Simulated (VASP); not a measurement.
# SiC in VASP: single point with r2SCAN+rVV10

Aim: the single point of SiC with r2SCAN+rVV10.

All numbers are computed with VASP 6.6.1; they aren't measurements. Logs are shortened: lines on timing, memory, paths and dates and some standing lists are left out, and cuts for length are marked.

## (1) The cell of the first run

The cell holds a slab with vacuum, 2 atoms: a = 3.128 Å, b = 3.128 Å, c = 18.200 Å, α = 90.00°, β = 90.00°, γ = 120.00°.

## (2) Single point, r2SCAN+rVV10

File POSCAR:

```
SiC
1.0
    3.1280406709      0.0000000000      0.0000000000
   -1.5640203354      2.7089626850      0.0000000000
    0.0000000000      0.0000000000     18.2000000000
Si C
1 1
Direct
    0.3333333333      0.6666666667      0.5987705034
    0.0000000000      0.0000000000      0.5991330916
```

File INCAR.step1:

```
ALGO = Normal ; DIPOL = 0.5 0.5 0.599
EDIFF = 1E-5 ; ENCUT = 580
GGA = PE ; GGA_COMPAT = F
IDIPOL = 3 ; ISMEAR = 0
LASPH = T ; LCHARG = F
LDIPOL = T ; LREAL = F
LWAVE = T ; NBANDS = 11
NELM = 120 ; NELMDL = -8
PREC = Accurate ; SIGMA = 0.04
```

File INCAR.step2:

```
ALGO = Normal ; BPARAM = 11.95
CPARAM = 0.0093 ; DIPOL = 0.5 0.5 0.599
EDIFF = 1E-6 ; ENCUT = 580
GGA_COMPAT = F ; IDIPOL = 3
ISIF = 2 ; ISMEAR = 0
ISTART = 1 ; IVDW_NL = 2
LASPH = T ; LCHARG = T
LDIPOL = T ; LELF = T
LMIXTAU = T ; LREAL = F
LUSE_VDW = T ; LVACPOTAV = T
LVHAR = T ; LWAVE = F
METAGGA = R2SCAN ; NBANDS = 11
NELM = 120 ; PREC = Accurate
SIGMA = 0.04
```

File KPOINTS:

```
k-points
0
Gamma
  12 12 1
```

Potentials or basis: VASP PAW PBE potentials, release 64 (Si, C).

Started as:

```
$ cat potpaw_PBE.64/Si/POTCAR potpaw_PBE.64/C/POTCAR > POTCAR
$ cp INCAR.step1 INCAR
$ mpirun -np 1 vasp_std > vasp.out
$ cp INCAR.step2 INCAR
$ mpirun -np 1 vasp_std > vasp.out
```

OUTCAR:

```text
BPARAM = 11.95
   EDIFF = 1E-6
   ENCUT = 580
   ISIF = 2
   ISMEAR = 0
   ISTART = 1
   IVDW_NL = 2
   LASPH = T
   LREAL = F
   METAGGA = R2SCAN
   NELM = 120
   PREC = Accurate

 ion  position               nearest neighbor table
   1  0.333  0.667  0.599-   2 1.81   2 1.81   2 1.81
   2  0.000  0.000  0.599-   1 1.81   1 1.81   1 1.81

  LATTYP: Found a hexagonal cell.
 ALAT       =     3.1280406709
 C/A-ratio  =     5.8183386710

  Lattice vectors:

 A1 = (   3.1280406709,   0.0000000000,   0.0000000000)
 A2 = (  -1.5640203354,   2.7089626850,   0.0000000000)
 A3 = (   0.0000000000,   0.0000000000,  18.2000000000)

Analysis of symmetry for initial positions (statically):
=====================================================================
 Subroutine PRICEL returns:
 Original cell was already a primitive cell.

 Routine SETGRP: Setting up the symmetry group for a
 hexagonal supercell.

 Subroutine GETGRP returns: Found  6 space group operations
 (whereof  6 operations were pure point group operations)
 out of a pool of 24 trial point group operations.

The static configuration has the point symmetry C_3v.

Analysis of symmetry for dynamics (positions and initial velocities):
=====================================================================
 Subroutine PRICEL returns:
 Original cell was already a primitive cell.

 Routine SETGRP: Setting up the symmetry group for a
 hexagonal supercell.

 Subroutine GETGRP returns: Found  6 space group operations
 (whereof  6 operations were pure point group operations)
 out of a pool of 24 trial point group operations.

The dynamic configuration has the point symmetry C_3v.

 Subroutine INISYM returns: Found  6 space group operations
 (whereof  6 operations are pure point group operations),
 and found     1 'primitive' translations

----------------------------------------------------------------------------------------

                                     Primitive cell

  volume of cell :     154.2222

  direct lattice vectors                    reciprocal lattice vectors
     3.128040671  0.000000000  0.000000000     0.319688938  0.184572494  0.000000000
    -1.564020335  2.708962685  0.000000000     0.000000000  0.369144989  0.000000000
     0.000000000  0.000000000 18.200000000     0.000000000  0.000000000  0.054945055

  length of vectors
     3.128040671  3.128040671 18.200000000     0.369144989  0.369144989  0.054945055

  position of ions in fractional coordinates (direct lattice)
     0.333333333  0.666666667  0.598770503
     0.000000000  0.000000000  0.599133092

  ion indices of the primitive-cell ions
   primitive index   ion index
                 1           1
                 2           2

----------------------------------------------------------------------------------------

 KPOINTS: k-points

Automatic generation of k-mesh.
 Grid dimensions read from file:
 generate k-points for:   12   12    1

 Generating k-lattice:

  Cartesian coordinates                     Fractional coordinates (reciprocal lattice)
     0.026640745  0.015381041  0.000000000     0.083333333 -0.000000000  0.000000000
     0.000000000  0.030762082  0.000000000     0.000000000  0.083333333  0.000000000
     0.000000000  0.000000000  0.054945055     0.000000000  0.000000000  1.000000000

  Length of vectors
     0.030762082  0.030762082  0.054945055

  Shift w.r.t. Gamma in fractional coordinates (k-lattice)
     0.000000000  0.000000000  0.000000000

 Subroutine IBZKPT returns following result:
 ===========================================

 Found     19 irreducible k-points:

 Following reciprocal coordinates:
            Coordinates               Weight
  0.000000  0.000000  0.000000      1.000000
  0.083333  0.000000  0.000000      6.000000
  0.166667  0.000000  0.000000      6.000000
  0.250000 -0.000000  0.000000      6.000000
  0.333333  0.000000  0.000000      6.000000
  0.416667  0.000000  0.000000      6.000000
[... 11 lines left out ...]
  0.333333  0.250000  0.000000     12.000000
  0.333333  0.333333  0.000000      2.000000
   k-points           NKPTS =     19   k-points in BZ     NKDIM =     19   number of bands    NBANDS=     11
   number of dos      NEDOS =    301   number of ions     NIONS =      2
   total plane-waves  NPLWV = 112896
   dimension x,y,z NGX =    28 NGY =   28 NGZ =  144
   dimension x,y,z NGXF=    56 NGYF=   56 NGZF=  288
   ions per type =               1   1
   NGX,Y,Z   is equivalent  to a cutoff of  14.88, 14.88, 13.15 a.u.
   NGXF,Y,Z  is equivalent  to a cutoff of  29.76, 29.76, 26.31 a.u.
 SYSTEM =  unknown system
   PREC   = accura    normal or accurate (medium, high low for compatibility)
   ISTART =      1    job   : 0-new  1-cont  2-samecut
   ICHARG =      0    charge: 1-file 2-atom 10-const
   ISPIN  =      1    spin polarized calculation?
   LNONCOLLINEAR =      F non collinear calculations
   LSORBIT =      F    spin-orbit coupling
   LASPH  =      T    aspherical Exc in radial PAW
   ENCUT  =  580.0 eV  42.63 Ry    6.53 a.u.   6.14  6.14 35.74*2*pi/ulx,y,z
   NELM   =    120;   NELMIN=  2; NELMDL=  0     # of ELM steps
   EDIFF  = 0.1E-05   stopping-criterion for ELM
   LREAL  =      F    real-space projection
   EDIFFG = 0.1E-04   stopping-criterion for IOM
   NSW    =      0    number of steps for IOM
   IBRION =     -1    ionic relax: 0-MD 1-quasi-New 2-CG
   NFREE  =      0    steps in history (QN), initial steepest desc. (CG)
   ISIF   =      2    stress and relaxation
   ISYM   =      2    0-nonsym 1-usesym 2-fastsym
   POTIM  = 0.5000    time-step for ionic-motion
   TEBEG  =    0.0;   TEEND  =   0.0 temperature during run
   PSTRESS=    0.0 pullay stress
   NELECT =       8.0000    total number of electrons
   NUPDOWN=      -1.0000    fix difference up-down
   EMIN   =  10.00;   EMAX   =-10.00  energy-range for DOS
   EFERMI =   0.00;   METHOD = LEGACY
   ISMEAR =     0;   SIGMA  =   0.04  broadening in eV -4-tet -1-fermi 0-gaus
   EFERMI_NEDOS =   21; number of points for ismear=-14 and -15
   IALGO  =     38    algorithm
   IMIX   =      4    mixing-type and parameters
     AMIX     =   0.40;   BMIX     =  1.00
     AMIX_MAG =   1.60;   BMIX_MAG =  1.00
  volume/ion in A,a.u.               =      77.11       520.37
  Fermi-wavevector in a.u.,A,eV,Ry     =   0.610552  1.153776  5.071892  0.372774
  Thomas-Fermi vector in A             =   1.666154
   LORBIT       =      0    0 simple, 1 ext, 2 COOP (PROOUT), +10 PAW based schemes
   METAGGA = R2SCAN    functional components
   LHFCALC =     F    Hartree Fock is set to
   AEXX    =    0.0000 exact exchange contribution
   IVDW_NL    =     2    kernel type
   BPARAM     =11.9500
   IVDW    =     0    specifies the selected vdW correction
   LEPSILON=     F    determine dielectric tensor
   LRPA    =     F    only Hartree local field effects (RPA)
 non-spin polarized calculation
 Gauss-broadening in eV      SIGMA  =   0.04
  energy-cutoff  :      580.00
  volume of cell :      154.22
 maximum number of plane-waves:      4932
 NGX is ok and might be reduce to    28
   NGX = 13   NGY = 13   NGZ = 71

 number of electron       8.0000000 magnetization

 dipolmoment           0.000000      0.000000      0.001537 electrons x Angstroem

 Free energy of the ion-electron system (eV)
  ---------------------------------------------------
  ext. energy  EPLUGINS =         0.00000000
  ---------------------------------------------------
  free energy    TOTEN  =       -17.89116935 eV

  energy without entropy =      -17.89116935  energy(sigma->0) =      -17.89116935

 E-fermi :  -3.1619     XC(G=0):  -2.3956

 val. band max:       -3.4067835060   @ k =   0.3333   0.3333   0.0000
 cond. band min:      -0.6807882980   @ k =   0.3333   0.3333   0.0000
 fundamental gap:      2.7259952080
 Fermi energy:        -3.1619313059

 k-point     1 :       0.0000    0.0000    0.0000
  band No.  band energies     occupation
      1     -17.7244      2.00000
      2      -7.2786      2.00000
      3      -4.8445      2.00000
      4      -4.8445      2.00000
      5      -0.0610      0.00000
      6       1.8067      0.00000
      7       1.8255      0.00000
      8       2.8601      0.00000
      9       3.2796      0.00000
     10       4.4370      0.00000
     11       4.4370      0.00000

 k-point     2 :       0.0833    0.0000    0.0000
  band No.  band energies     occupation
      1     -17.6084      2.00000
      2      -7.1548      2.00000
      3      -5.3674      2.00000
      4      -4.9835      2.00000
      5       0.1449      0.00000
      6       1.9358      0.00000
      7       1.9712      0.00000
      8       3.0348      0.00000
      9       3.3920      0.00000
     10       4.1661      0.00000
     11       4.8110      0.00000

 k-point     3 :       0.1667    0.0000    0.0000
  band No.  band energies     occupation
      1     -17.2650      2.00000
      2      -6.7877      2.00000
      3      -6.6144      2.00000
      4      -5.3284      2.00000
      5       0.6012      0.00000
      6       2.2881      0.00000
      7       2.3836      0.00000
      8       3.0664      0.00000
      9       3.6381      0.00000
     10       4.0754      0.00000
     11       4.9391      0.00000

 k-point     4 :       0.2500   -0.0000    0.0000
  band No.  band energies     occupation
      1     -16.7103      2.00000
      2      -8.1343      2.00000
      3      -6.1928      2.00000
      4      -5.7373      2.00000
      5       1.0286      0.00000
      6       2.4304      0.00000
      7       2.6558      0.00000
      8       3.2086      0.00000
      9       3.5560      0.00000
     10       4.7416      0.00000
     11       4.8852      0.00000

 k-point     5 :       0.3333    0.0000    0.0000
  band No.  band energies     occupation
      1     -15.9865      2.00000
      2      -9.6511      2.00000
      3      -6.0943      2.00000
      4      -5.4120      2.00000
      5       1.0186      0.00000
      6       1.2714      0.00000
      7       3.1047      0.00000
      8       4.1663      0.00000
      9       4.2306      0.00000
     10       5.6959      0.00000
     11       5.7043      0.00000
[... 141 lines left out ...]
 k-point    16 :       0.4167    0.1667    0.0000
  band No.  band energies     occupation
      1     -14.5851      2.00000
      2     -11.2487      2.00000
      3      -7.8246      2.00000
      4      -3.8476      2.00000
      5      -0.5907      0.00000
      6       2.5145      0.00000
      7       5.2023      0.00000
      8       5.3118      0.00000
      9       6.6348      0.00000
     10       7.3567      0.00000
     11       7.4266      0.00000

 k-point    17 :       0.2500    0.2500    0.0000
  band No.  band energies     occupation
      1     -15.0044      2.00000
      2     -10.3701      2.00000
      3      -8.1972      2.00000
      4      -4.3214      2.00000
      5       0.2066      0.00000
      6       3.2433      0.00000
      7       4.5847      0.00000
      8       4.8132      0.00000
      9       5.6576      0.00000
     10       6.0152      0.00000
     11       6.4633      0.00000

 k-point    18 :       0.3333    0.2500    0.0000
  band No.  band energies     occupation
      1     -14.4564      2.00000
      2     -10.9191      2.00000
      3      -8.7143      2.00000
      4      -3.6798      2.00000
      5      -0.4930      0.00000
      6       3.7066      0.00000
      7       4.3297      0.00000
      8       5.4069      0.00000
      9       6.9585      0.00000
     10       7.2624      0.00000
     11       7.4213      0.00000

 k-point    19 :       0.3333    0.3333    0.0000
  band No.  band energies     occupation
      1     -14.2432      2.00000
      2     -10.9103      2.00000
      3      -9.1879      2.00000
      4      -3.4068      2.00000
      5      -0.6808      0.00000
      6       3.9170      0.00000
      7       4.2200      0.00000
      8       5.8910      0.00000
      9       7.5820      0.00000
     10       8.4216      0.00000
     11       8.5035      0.00000

------------------------ aborting loop because EDIFF is reached ----------------------------------------

  FORCE on cell =-STRESS in cart. coord.  units (eV):
  Direction    XX          YY          ZZ          XY          YZ          ZX
  --------------------------------------------------------------------------------------
  -------------------------------------------------------------------------------------
  Total       -2.0507253     -2.0507253     -0.0287916     -0.0000000      0.0000000      0.0000000
  in kB      -21.3044958    -21.3044958     -0.2991087     -0.0000000      0.0000000      0.0000000
  external PRESSURE =     -14.3027001 kB  Pullay stress =       0.0000000 kB

 VOLUME and BASIS-vectors are now :
 -----------------------------------------------------------------------------
  energy-cutoff  :      580.00
  volume of cell :      154.22
      direct lattice vectors                 reciprocal lattice vectors
     3.128040671  0.000000000  0.000000000     0.319688938  0.184572494  0.000000000
    -1.564020335  2.708962685  0.000000000     0.000000000  0.369144989  0.000000000
     0.000000000  0.000000000 18.200000000     0.000000000  0.000000000  0.054945055

 POSITION                                       TOTAL-FORCE (eV/Angst)
 -----------------------------------------------------------------------------------
     -0.00000      1.80598     10.89762        -0.000000     -0.000000      0.042343
      0.00000      0.00000     10.90422         0.000000      0.000000     -0.042343
 -----------------------------------------------------------------------------------
    total drift:                                0.000000     -0.000000      0.000030

  FREE ENERGIE OF THE ION-ELECTRON SYSTEM (eV)
  ---------------------------------------------------
  free  energy   TOTEN  =       -17.8911693469 eV

  energy  without entropy=      -17.8911693469  energy(sigma->0) =      -17.89116935

 vacuum level on the upper side and lower side of the slab         1.812         1.779
```

Run time: 6.4 min. Hardware: 1 thread of Intel Xeon 8259CL, shared host; peak memory 0.76 GiB.

What came out:

* Free energy: -17.8912 eV
* Largest force: 0.042 eV/Å
* Band gap on the k mesh: 2.73 eV

Forces on the atoms (eV/Å):
```
Si   0.000  0.000  0.042
C    0.000  0.000 -0.042
```

Caveat: the PAW data sets were made with another functional, which shifts forces and pressure a little.
